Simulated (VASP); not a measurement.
# VN in VASP: relaxation of the atoms with PBEsol

Aim: the relaxation of the atoms of VN with PBEsol.

Program: VASP 6.6.1. These are calculated values, not measurements. Logs are shortened: lines on timing, memory, paths and dates and some standing lists are left out, and cuts for length are marked.

## Step 1: The cell of the first run

The cell holds a slab with vacuum, 8 atoms: a = 2.880 Å, b = 2.880 Å, c = 23.109 Å, α = 90.00°, β = 90.00°, γ = 90.00°.

## Step 2: Relaxation of the atoms, PBEsol

INCAR

```
PREC = Accurate ; ENCUT = 520
EDIFF = 1E-7 ; ISMEAR = 0
SIGMA = 0.1 ; LREAL = False
LASPH = True ; NELM = 60
ALGO = Fast ; ISIF = 2
LWAVE = False ; LCHARG = False
LDIPOL = True ; IDIPOL = 3
DIPOL = 0.5 0.5 0.500 ; GGA = PS
IBRION = 2 ; NSW = 90
EDIFFG = -0.03
```

KPOINTS

```
regular mesh
0
Gamma
  10 10 1
```

POSCAR

```
VN
1.0
    2.8799338672      0.0000000000      0.0000000000
    0.0000000000      2.8799338672      0.0000000000
    0.0000000000      0.0000000000     23.1092623007
V N
4 4
Selective dynamics
Direct
    0.5000000000      0.5000000000      0.3678178857  F F F
    0.0000000000      0.0000000000      0.4559392952  F F F
    0.5000000000      0.5000000000      0.5440607048  T T T
    0.0000000000      0.0000000000      0.6321821143  T T T
    0.0000000000      0.0000000000      0.3678178857  F F F
    0.5000000000      0.5000000000      0.4559392952  F F F
    0.0000000000      0.0000000000      0.5440607048  T T T
    0.5000000000      0.5000000000      0.6321821143  T T T
```

Potentials or basis: VASP PAW PBE potentials, release 64 (V_sv, N).

Started as:

```sh
$ cat potpaw_PBE.64/V_sv/POTCAR potpaw_PBE.64/N/POTCAR > POTCAR
$ mpirun -np 1 vasp_std > vasp.out
```

OUTCAR:

```text
PREC = Accurate
   ENCUT = 520
   EDIFF = 1E-7
   ISMEAR = 0
   LREAL = False
   LASPH = True
   NELM = 60
   ISIF = 2
   GGA = PS
   IBRION = 2
   NSW = 90
   EDIFFG = -0.03

 ion  position               nearest neighbor table
   1  0.500  0.500  0.368-   6 2.04   5 2.04   5 2.04   5 2.04   5 2.04   2 2.88   2 2.88   2 2.88
                             2 2.88
   2  0.000  0.000  0.456-   5 2.04   6 2.04   6 2.04   6 2.04   6 2.04   7 2.04   1 2.88   1 2.88
                             1 2.88   1 2.88   3 2.88   3 2.88   3 2.88   3 2.88
   3  0.500  0.500  0.544-   8 2.04   7 2.04   7 2.04   7 2.04   7 2.04   6 2.04   4 2.88   4 2.88
                             4 2.88   4 2.88   2 2.88   2 2.88   2 2.88   2 2.88
   4  0.000  0.000  0.632-   7 2.04   8 2.04   8 2.04   8 2.04   8 2.04   3 2.88   3 2.88   3 2.88
                             3 2.88
   5  0.000  0.000  0.368-   2 2.04   1 2.04   1 2.04   1 2.04   1 2.04
   6  0.500  0.500  0.456-   1 2.04   2 2.04   2 2.04   2 2.04   2 2.04   3 2.04
   7  0.000  0.000  0.544-   4 2.04   3 2.04   3 2.04   3 2.04   3 2.04   2 2.04
   8  0.500  0.500  0.632-   3 2.04   4 2.04   4 2.04   4 2.04   4 2.04

  LATTYP: Found a simple tetragonal cell.
 ALAT       =     2.8799338672
 C/A-ratio  =     8.0242336687

  Lattice vectors:

 A1 = (   2.8799338672,   0.0000000000,   0.0000000000)
 A2 = (   0.0000000000,   2.8799338672,   0.0000000000)
 A3 = (   0.0000000000,   0.0000000000,  23.1092623007)

Analysis of symmetry for initial positions (statically):
=====================================================================
 Subroutine PRICEL returns:
 Original cell was already a primitive cell.

 Routine SETGRP: Setting up the symmetry group for a
 simple tetragonal supercell.

 Subroutine GETGRP returns: Found 16 space group operations
 (whereof  8 operations were pure point group operations)
 out of a pool of 16 trial point group operations.

The static configuration has the point symmetry C_4v.
 The point group associated with its full space group is D_4h.

Analysis of symmetry for dynamics (positions and initial velocities):
=====================================================================
 Subroutine PRICEL returns:
 Original cell was already a primitive cell.

 Routine SETGRP: Setting up the symmetry group for a
 simple tetragonal supercell.

 Subroutine GETGRP returns: Found 16 space group operations
 (whereof  8 operations were pure point group operations)
 out of a pool of 16 trial point group operations.

The dynamic configuration has the point symmetry C_4v.
[... 170 lines left out ...]
  ---------------------------------------------------
  free energy    TOTEN  =       -80.67834627 eV

  energy without entropy =      -80.64594319  energy(sigma->0) =      -80.66214473

------------------------ aborting loop because EDIFF is reached ----------------------------------------

 vacuum level on the upper side and lower side of the slab       (xc-potential included)        -0.058        -0.055

  FORCE on cell =-STRESS in cart. coord.  units (eV):
  Direction    XX          YY          ZZ          XY          YZ          ZX
  --------------------------------------------------------------------------------------
  -------------------------------------------------------------------------------------
  Total       -6.0436418     -6.0436418     -3.3341552      0.0000000     -0.0000000      0.0000000
  in kB      -50.5193999    -50.5193999    -27.8705331      0.0000000     -0.0000000      0.0000000
  external PRESSURE =     -42.9697777 kB  Pullay stress =       0.0000000 kB
[... 23 lines left out ...]
  FREE ENERGIE OF THE ION-ELECTRON SYSTEM (eV)
  ---------------------------------------------------
  free  energy   TOTEN  =       -80.6783462651 eV

  energy  without entropy=      -80.6459431928  energy(sigma->0) =      -80.66214473

 dipolmoment           0.000000      0.000000     -0.003476 electrons x Angstroem

--------------------------------------- Ionic step        2  -------------------------------------------

 number of electron      71.9999987 magnetization

------------------------ aborting loop because EDIFF is reached ----------------------------------------
[... 73 lines left out ...]
  FREE ENERGIE OF THE ION-ELECTRON SYSTEM (eV)
  ---------------------------------------------------
  free  energy   TOTEN  =       -80.9807420053 eV

  energy  without entropy=      -80.9485203540  energy(sigma->0) =      -80.96463118

[... ionic steps 4 to 9 ...]

--------------------------------------- Ionic step       10  -------------------------------------------

 number of electron      71.9999982 magnetization

------------------------ aborting loop because EDIFF is reached ----------------------------------------
[... 79 lines left out ...]
--------------------------------------- Ionic step       12  -------------------------------------------

 number of electron      71.9999982 magnetization

 dipolmoment           0.000000      0.000000      0.017187 electrons x Angstroem

 Free energy of the ion-electron system (eV)
  ---------------------------------------------------
  ext. energy  EPLUGINS =         0.00000000
  ---------------------------------------------------
  free energy    TOTEN  =       -81.02027374 eV

  energy without entropy =      -80.99058163  energy(sigma->0) =      -81.00542769

 E-fermi :   1.9165     XC(G=0):  -5.7658

 val. band max:        1.8884245339   @ k =   0.2000   0.1000   0.0000
 cond. band min:       1.9448961037   @ k =   0.3000   0.2000   0.0000
 fundamental gap:      0.0564715698
 Fermi energy:         1.9165374468

 k-point     1 :       0.0000    0.0000    0.0000
  band No.  band energies     occupation
      1     -63.1323      2.00000
      2     -63.0806      2.00000
      3     -63.0553      2.00000
      4     -62.9552      2.00000
      5     -37.2284      2.00000
      6     -37.1189      2.00000
[... 955 lines left out ...]
     42       3.3560      0.00000
     43       3.3966      0.00000

------------------------ aborting loop because EDIFF is reached ----------------------------------------

 vacuum level on the upper side and lower side of the slab       (xc-potential included)         0.111        -0.276

  FORCE on cell =-STRESS in cart. coord.  units (eV):
  Direction    XX          YY          ZZ          XY          YZ          ZX
  --------------------------------------------------------------------------------------
  -------------------------------------------------------------------------------------
  Total       -6.8481921     -6.8481921     -2.5193580      0.0000000     -0.0000000      0.0000000
  in kB      -57.2447163    -57.2447163    -21.0595634      0.0000000     -0.0000000      0.0000000
  external PRESSURE =     -45.1829986 kB  Pullay stress =       0.0000000 kB
[... 23 lines left out ...]
  FREE ENERGIE OF THE ION-ELECTRON SYSTEM (eV)
  ---------------------------------------------------
  free  energy   TOTEN  =       -81.0202737449 eV

  energy  without entropy=      -80.9905816309  energy(sigma->0) =      -81.00542769

 reached required accuracy - stopping structural energy minimisation

 vacuum level on the upper side and lower side of the slab         5.773         5.374
```

OSZICAR:

```text
N       E                     dE             d eps       ncg     rms          rms(c)
DAV:   1     0.100259822939E+04    0.10026E+04   -0.44192E+04  2150   0.162E+03
DAV:   2     0.583918007044E+01   -0.99676E+03   -0.98042E+03  2004   0.514E+02
DAV:   3    -0.990952628116E+02   -0.10493E+03   -0.10390E+03  2501   0.156E+02
DAV:   4    -0.102821828701E+03   -0.37266E+01   -0.36992E+01  2244   0.282E+01
[... 244 lines left out ...]
RMM:  14    -0.810202731172E+02   -0.22715E-06   -0.15815E-07   856   0.666E-04    0.311E-04
RMM:  15    -0.810202733100E+02   -0.19280E-06   -0.66169E-08   574   0.453E-04    0.235E-04
RMM:  16    -0.810202735671E+02   -0.25717E-06   -0.86187E-08   547   0.437E-04    0.215E-04
RMM:  17    -0.810202736679E+02   -0.10073E-06   -0.36549E-08   433   0.383E-04    0.167E-04
RMM:  18    -0.810202737449E+02   -0.76992E-07   -0.45380E-08   385   0.368E-04
  12 F= -.81020274E+02 E0= -.81005428E+02  d E =-.509596E-03
```

CONTCAR:

```text
VN
   1.00000000000000
     2.8799338672000001    0.0000000000000000    0.0000000000000000
     0.0000000000000000    2.8799338672000001    0.0000000000000000
     0.0000000000000000    0.0000000000000000   23.1092623006999993
  V               N
     4     4
Selective dynamics
Direct
     0.5000000000000000    0.5000000000000000    0.3678178856999992   F   F   F
     0.0000000000000000    0.0000000000000000    0.4559392951999968   F   F   F
     0.5000000000000000    0.5000000000000000    0.5479315964340237   T   T   T
     0.0000000000000000    0.0000000000000000    0.6275721249761477   T   T   T
     0.0000000000000000    0.0000000000000000    0.3678178856999992   F   F   F
     0.5000000000000000    0.5000000000000000    0.4559392951999968   F   F   F
     0.0000000000000000    0.0000000000000000    0.5454633319867768   T   T   T
     0.5000000000000000    0.5000000000000000    0.6386606002435501   T   T   T

  0.00000000E+00  0.00000000E+00  0.00000000E+00
  0.00000000E+00  0.00000000E+00  0.00000000E+00
  0.00000000E+00  0.00000000E+00  0.00000000E+00
  0.00000000E+00  0.00000000E+00  0.00000000E+00
  0.00000000E+00  0.00000000E+00  0.00000000E+00
  0.00000000E+00  0.00000000E+00  0.00000000E+00
  0.00000000E+00  0.00000000E+00  0.00000000E+00
  0.00000000E+00  0.00000000E+00  0.00000000E+00
```

It took 86 min on 1 thread of Oxide Virtual Turin-like, shared host; peak memory 0.37 GiB.

Results:

* Free energy: -81.0203 eV
* Energy gained by relaxing: 42.7 meV/atom
* Ionic steps: 12
* Band gap on the k mesh: zero (bands 36 and 37 overlap by 1.37 eV)

The path:
```csv
step,energy change (eV),largest force on free atoms (eV/Å),pressure (GPa)
1,0.0000,2.6131,-4.30
2,-0.3024,0.7384,-3.67
3,-0.3024,0.7245,-3.67
4,-0.3331,0.2276,-3.97
5,-0.3375,0.1232,-4.11
6,-0.3388,0.0845,-4.18
7,-0.3398,0.1592,-4.33
8,-0.3405,0.1210,-4.35
9,-0.3414,0.0913,-4.41
10,-0.3414,0.0873,-4.42
11,-0.3416,0.0639,-4.45
12,-0.3419,0.0116,-4.52
```

Final structure:
```
CELL_PARAMETERS angstrom
2.87993 0.00000 0.00000
0.00000 2.87993 0.00000
0.00000 0.00000 23.10926
ATOMIC_POSITIONS crystal
V 0.50000 0.50000 0.36782
V 0.00000 0.00000 0.45594
V 0.50000 0.50000 0.54793
V 0.00000 0.00000 0.62757
N 0.00000 0.00000 0.36782
N 0.50000 0.50000 0.45594
N 0.00000 0.00000 0.54546
N 0.50000 0.50000 0.63866
```

Levels at points of the mesh, in eV from the Fermi level:
```
           k point  band 32  band 33  band 34  band 35  band 36  band 37  band 38  band 39  band 40  band 41
(0.00, 0.00, 0.00)    -2.55    -2.27    -2.27    -2.18    -1.63    -0.88    -0.88    -0.51    -0.33    -0.06
(0.50, 0.00, 0.00)    -4.81     0.23     0.29     0.30     0.33     0.65     0.71     0.77     0.84     1.21
(0.50, 0.50, 0.00)    -3.04    -2.94    -2.94    -1.07    -1.07     0.77     0.77     0.83     0.97     1.39
```

Caveat: the PAW data sets were made with another functional, which shifts forces and pressure a little; the run has no spin polarisation. With open d or f shells a metallic result of PBEsol can be an artefact of self-interaction; +U or a hybrid may open a gap.

The gap in the log of VASP goes by the Fermi energy; the results here count the filled bands.